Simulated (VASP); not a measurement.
Input of a VASP 6.6.1 run:

File INCAR:

```
  PREC = Accurate
  ENCUT = 520
  EDIFF = 1E-6
  ISMEAR = 0
  SIGMA = 0.1
  LREAL = F
  LASPH = T
  NELM = 150
  ALGO = Fast
  ISIF = 2
  LWAVE = F
  LCHARG = F
  ISPIN = 2
  MAGMOM = 1.74 -0.12 -0.12 0
  LORBIT = 11
  LMAXMIX = 4
  GGA = PS
  NBANDS = 34
```

The input KPOINTS:

```
regular mesh
0
Gamma
  14 14 14
```

POSCAR

```
Mn3Si
1.0
    0.0000000000      2.6449110123      2.6449110123
    2.6449110123      0.0000000000      2.6449110123
    2.6449110123      2.6449110123      0.0000000000
Mn Si
3 1
Direct
    0.5000000000      0.5000000000      0.5000000000
    0.2500000000      0.2500000000      0.2500000000
    0.7500000000      0.7500000000      0.7500000000
    0.0000000000      0.0000000000      0.0000000000
```

Potentials or basis: VASP PAW PBE potentials, release 64 (Mn_pv, Si).

Launch:

```bash
$ cat potpaw_PBE.64/Mn_pv/POTCAR potpaw_PBE.64/Si/POTCAR > POTCAR
$ mpirun -np 1 vasp_std > vasp.out
```

Estimate the site moments.

Mn +1.33, +0.04 (each value once); Si +0.01 μB.

What does it give for the pressure?

50.5 GPa.

Estimate the net moment.

1.46 μB per cell.

Caveat: the cell stands under pressure; the PAW data sets were made with another functional, which shifts forces and pressure a little.

The PBEsol single point behind this (4 atoms in its input) took 13 min of wall time on one MPI rank of Intel Xeon 8259CL. The host was shared with other jobs, which can slow a run.
